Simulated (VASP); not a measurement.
Set up this calculation in VASP 6.6.1, as the native input.

* Task: single point
* Functional: PBEsol
* Potentials or basis: VASP PAW PBE potentials, release 64 (P)
* Cutoff: 520 eV
* k mesh: 18 × 18 × 18
* Occupations: gaussian, width 0.1 eV
* Spin: no spin polarisation
* Dipole correction: no
* Further INCAR settings: ALGO = Normal; EDIFF = 1e-06; NBANDS = 8

The structure of P lies in POSCAR:

```
P
1.0
    2.4690998330      0.0000000000      0.0000000000
    0.0000000000      2.4690998330      0.0000000000
    0.0000000000      0.0000000000      2.4691224659
P
1
Direct
    0.0000000000      0.0000000000      0.0000000000
```

This isn't the form of P at room conditions, which is orthorhombic.

One way to write it, as run:

INCAR

```
SYSTEM = P
  PREC = Accurate
  ENCUT = 520
  EDIFF = 1E-6
  ISMEAR = 0
  SIGMA = 0.1
  LREAL = .False.
  LASPH = .True.
  NELM = 80
  ALGO = Normal
  ISIF = 2
  LWAVE = .False.
  LCHARG = .False.
  GGA = PS
  NBANDS = 8
```

KPOINTS

```
regular mesh
0
Gamma
  18 18 18
  0 0 0
```

Potentials or basis: VASP PAW PBE potentials, release 64 (P).

The run is started by

```bash
$ cat potpaw_PBE.64/P/POTCAR > POTCAR
$ mpirun -np 1 vasp_std > vasp.out
```

Results of the run:

* Pressure: -6.2 GPa
* Band gap on the k mesh: zero (an odd number of electrons rules out a gap without spin polarisation)

Caveat: the cell stands under tension; the PAW data sets were made with another functional, which shifts forces and pressure a little; an odd number of electrons without spin polarisation forces a metal; a magnetic or distorted state may lie lower.

Wall time 13 s on 1 thread of Intel Xeon 8259CL, with other jobs on the host, peak memory 0.13 GiB.
